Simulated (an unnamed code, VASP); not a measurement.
Ca: VASP beside the unnamed code

```
Ca
1.0
    -2.49707    2.49707    6.01883
     2.49707   -2.49707    6.01883
     2.49707    2.49707   -6.01883
Ca
3
Direct
  0.75000 0.25000 0.50000
  0.25000 0.75000 0.50000
  0.50000 0.50000 0.00000
```

Alike in both runs: functional PBE; k mesh 6 × 6 × 6; occupations gaussian, width 0.1 eV; no spin polarisation.

The unnamed code relaxed the structure, and its values are those at the end. VASP's run is a single point on that final structure, the one shown.

```csv
,VASP,unnamed code
version,VASP 6.6.1,unnamed code
potentials or method,"VASP PAW PBE potentials, release 64 (Ca_sv), cutoff 520 eV","scalar-relativistic, plane waves, PAW"
valence electrons in the cell,30,30
```

|  | VASP | unnamed code | unnamed code less VASP |
| --- | --- | --- | --- |
| gap on the k mesh at the Fermi level (eV) | none | none | - |
| pressure (GPa) | 0.0 | 0.0 | 0.00 |

A gap of «none» marks a metal or a gap that the smearing closes. The functional is the same, so the differences come from potentials, cutoffs and numerics.

Run times:

|  | VASP | unnamed code |
| --- | --- | --- |
| wall time | not given | 8.7 s |
| run on | 1 core | 2 threads |
| processor | Intel Xeon 6975P-C (Granite Rapids) | AMD EPYC 7B13 (Zen 3) |
| launch command | `mpirun -np 1 vasp_std > vasp.out` | `dft run input.yaml --threads 2 --pin off --max-ram 5120MiB --backend cpu --events-out ev --progress --plain --runs-dir out` |

Each time is that of a single run on a shared host, so it is rough. The unnamed code's time covers its whole relaxation, of 5 steps. The unnamed code was a development build. These times show the scale of the cost.
